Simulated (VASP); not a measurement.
Here is a VASP 6.6.1 calculation.

Contents of INCAR:

```
SYSTEM = FeO
PREC = Accurate
ENCUT = 600
EDIFF = 1E-6
ISMEAR = 0
SIGMA = 0.05
LREAL = .False.
LASPH = .True.
NELM = 200
ALGO = Normal
ISIF = 2
LWAVE = .False.
LCHARG = .False.
ISPIN = 2
MAGMOM = 3.88 0.14
LORBIT = 11
LMAXMIX = 4
LDAU = .True.
LDAUTYPE = 2
LDAUL = 2 -1
LDAUU = 8 0
LDAUJ = 0 0
LDAUPRINT = 1
GGA = PE
NBANDS = 18
GGA_COMPAT = .False.
```

File KPOINTS:

```
regular mesh
0
Gamma
  8 8 8
  0 0 0
```

File POSCAR:

```
FeO
1.0
    0.0000000000      2.1554001600      2.1554001600
    2.1554001600      0.0000000000      2.1554001600
    2.1554001600      2.1554001600      0.0000000000
Fe O
1 1
Direct
    0.0000000000      0.0000000000      0.0000000000
    0.5000000000      0.5000000000      0.5000000000
```

Potentials or basis: VASP PAW PBE potentials, release 64 (Fe, O).

Launch:

```console
$ cat potpaw_PBE.64/Fe/POTCAR potpaw_PBE.64/O/POTCAR > POTCAR
$ mpirun -np 1 vasp_std > vasp.out
```

Task: What does it give for the site moments?

Result: Fe +4.01; O +0.12 μB.

Task: Predict the net moment.

Result: 4.00 μB per cell.

Task: What does it give for the band gap on the k mesh?

Result: Zero (filled and empty bands overlap).

Eigenvalues of the final occupation matrices:
```csv
site,spin,trace,eigenvalues
site 1 d,1,5.06,0.99 0.99 0.99 1.05 1.05
site 1 d,2,1.08,0.08 0.08 0.31 0.31 0.31
```

Caveat: the cell stands under tension; a cell with one magnetic atom can't hold antiferromagnetic order, which such compounds often take. The state reached can hang on the start; a lower one may exist.

Time and hardware: the PBE+U single point behind this (2 atoms in its input) took 21 s of wall time on one MPI rank of Intel Xeon (Emerald Rapids). The host was shared with other jobs.
